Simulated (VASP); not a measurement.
Set up this calculation in VASP 6.6.1, as the native input.

- Task: single point
- Functional: PBE
- Potentials or basis: VASP PAW PBE potentials, release 64 (Mg, O)
- Cutoff: 520 eV
- k mesh: 1 × 1 × 1
- Occupations: fermi-dirac, width 0.01 eV
- Spin: no spin polarisation
- Dipole correction: no
- Further INCAR settings: LREAL = Auto; ALGO = Normal; EDIFF = 1e-06; NBANDS = 82

The structure of Mg16O15 (a cell with a defect) (vacancy hop of O) lies in POSCAR:

```
Mg16O15
1.0
   -4.2543812300      4.2543812300      4.2543812300
    4.2543812300     -4.2543812300      4.2543812300
    4.2543812300      4.2543812300     -4.2543812300
Mg O
16 15
Direct
   -0.0000349174      0.0003193318      0.0000823255
    0.0001036384      0.2504857472      0.7502489541
    0.0000414919      0.5003434592      0.5001307086
    0.0000800731      0.7503927696      0.2501227258
    0.2501299937      0.0004528285      0.7502699190
    0.2463325196      0.2465404438      0.5002035339
    0.2460794821      0.5002769251      0.2461556440
    0.2501471592      0.7504220985      0.0002881963
    0.5001238467      0.0003942286      0.5002920610
    0.4999957576      0.2466077815      0.2464499992
    0.5001734784      0.5003557375      0.0001720144
    0.4999703048      0.7543670827      0.7542734522
    0.7501678279      0.0004802720      0.2502273232
    0.7500667270      0.2503285013      0.0002465473
    0.7539245390      0.5002441514      0.7540713697
    0.7542476439      0.7544361205      0.5000716379
    0.0001140713      0.0004061979      0.5000935891
    0.0005558866      0.2506038421      0.2503418653
   -0.0000623128      0.5002866737      0.0001045135
   -0.0006150959      0.7500741682      0.7498160277
    0.2502675999      0.0008598530      0.2503870607
    0.2502946768      0.2506417724      0.0007587295
    0.2502740527      0.5003118275      0.7497737580
    0.2503025882      0.7499449033      0.5001309157
    0.5000278535      0.0003988934      0.0002445400
    0.5001067822      0.2505092263      0.7499404139
    0.5001484959      0.7500020017      0.2505711389
    0.7497291404     -0.0004369921      0.7498375735
    0.7497267570      0.2505834970      0.5001867234
    0.7496551488      0.5003516049      0.2504502997
    0.7495872798      0.7500050787     -0.0005179161
```

The input as run:

INCAR

```
ALGO = Normal ; EDIFF = 1E-6
ENCUT = 520 ; GGA = PE
GGA_COMPAT = False ; ISIF = 2
ISMEAR = -1 ; LASPH = True
LCHARG = True ; LELF = True
LREAL = Auto ; LVHAR = True
LWAVE = False ; NBANDS = 82
NELM = 120 ; PREC = Accurate
SIGMA = 0.01
```

KPOINTS

```
k-points
0
Gamma
  1 1 1
```

Potentials or basis: VASP PAW PBE potentials, release 64 (Mg, O).

Command:

```console
$ cat potpaw_PBE.64/Mg/POTCAR potpaw_PBE.64/O/POTCAR > POTCAR
$ mpirun -np 1 vasp_gam > vasp.out
```

Results of the run:

| Item | Value |
| --- | --- |
| Pressure | 1.1 GPa |
| Largest force | 0.030 eV/Å |
| Band gap on the k mesh | 3.58 eV |

Caveat: the k points lie up to 1.04 Å⁻¹ apart.

Wall time 71 s on 1 thread of Intel(R) Xeon(R) Platinum 8488C (Sapphire Rapids), on a shared host, peak memory 0.39 GiB.
